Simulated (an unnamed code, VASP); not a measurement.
# Two plane-wave programs on Al3N2

```
Al N
1.0
     1.55217    0.89614    7.19508
    -1.55217    0.89614    7.19508
     0.00000   -1.79229    7.19508
Al N
3 2
Direct
  0.00000 0.00000 0.00000
  0.20950 0.20950 0.20950
  0.79050 0.79050 0.79050
  0.40000 0.40000 0.40000
  0.60000 0.60000 0.60000
```

Alike in both runs: task relaxation of cell and atoms; functional PBE; k mesh 6 × 6 × 6; occupations gaussian, width 0.1 eV; no spin polarisation.

|  | VASP | unnamed code |
| --- | --- | --- |
| version | VASP 6.6.1 | unnamed code |
| potentials or method | VASP PAW PBE potentials, release 64 (Al, N) | scalar-relativistic, plane waves, PAW |
| plane-wave cutoff (eV) | 600 | 420 |
| valence electrons in the cell | 19 | 19 |

|  | VASP | unnamed code | unnamed code less VASP |
| --- | --- | --- | --- |
| gap on the k mesh at the Fermi level, each at its own relaxed structure (eV) | none | none | - |
| relaxed volume (Å³/atom) | 10.01 | 10.03 | +0.017 |
| relaxed length of the cell vector where the two differ most in proportion (Å) | 7.022 | 7.027 | +0.0053 |

A gap of «none» marks a metal or a gap that the smearing closes.

The k mesh is coarse, so the values compare programs but aren't converged. Noted on VASP's run: the volume moved by over 15 %.

Time and hardware:

- unnamed code: 7.6 s of wall time on 1 thread of an Intel Xeon 6975P-C (Granite Rapids), started by `dft run input.yaml --threads 1 --pin off --max-ram 2560MiB --backend cpu --events-out ev --progress --plain --runs-dir out`.

Each run was timed once on a shared host, so it is rough. The unnamed code's time covers its whole relaxation, of 8 steps. The unnamed code was a development build. These times show the scale of the cost.
